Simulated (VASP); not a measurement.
A run of VASP 6.6.1:

Contents of INCAR:

```
PREC = Accurate ; ENCUT = 520
EDIFF = 1E-6 ; ISMEAR = 0
SIGMA = 0.1 ; LREAL = Auto
LASPH = True ; NELM = 100
ALGO = Fast ; ISIF = 2
LWAVE = False ; LCHARG = False
GGA = PS ; NBANDS = 70
ISYM = 0
```

The input KPOINTS:

```
Automatic mesh
0
Gamma
  4 4 2
  0.5 0.5 0.5
```

The input POSCAR:

```
CaGaSiH
1.0
    4.0911015028      0.0000000000     -4.7628000000
    4.0911015028      0.0000000000      4.7628000000
    0.0000000000     -7.0859956618      0.0000000000
Ca Ga Si H
4 4 4 4
Direct
    0.2500000000      0.2500000000      0.1666666667
    1.0000000000      1.0000000000      0.6666666667
    0.7500000000      0.7500000000      0.1666666667
    0.5000000000      0.5000000000      0.6666666667
    0.9716000000      0.5284000000      0.5000000000
    0.7216000000      0.2784000000      0.0000000000
    0.4716000000      0.0284000000      0.5000000000
    0.2216000000      0.7784000000      0.0000000000
    0.2831500000      0.7168500000      0.3333333333
    0.0331500000      0.4668500000      0.8333333333
    0.7831500000      0.2168500000      0.3333333333
    0.5331500000      0.9668500000      0.8333333333
    0.7875000000      0.7125000000      0.5000000000
    0.5375000000      0.4625000000      0.0000000000
    0.2875000000      0.2125000000      0.5000000000
    0.0375000000      0.9625000000      0.0000000000
```

Potentials or basis: VASP PAW PBE potentials, release 64 (Ca_sv, Ga_d, Si, H).

Command:

```console
$ cat potpaw_PBE.64/Ca_sv/POTCAR potpaw_PBE.64/Ga_d/POTCAR potpaw_PBE.64/Si/POTCAR potpaw_PBE.64/H/POTCAR > POTCAR
$ mpirun -np 1 vasp_std > vasp.out
```

Hardware: 1 thread of Intel(R) Xeon(R) Platinum 8559C (Emerald Rapids), on a shared host.

Q: How long does it take, and how much memory?

A: Wall time 13 min on 1 thread of Intel(R) Xeon(R) Platinum 8559C (Emerald Rapids), with other jobs on the host, peak memory 0.46 GiB. Counts: scf iterations 38, k points 16.
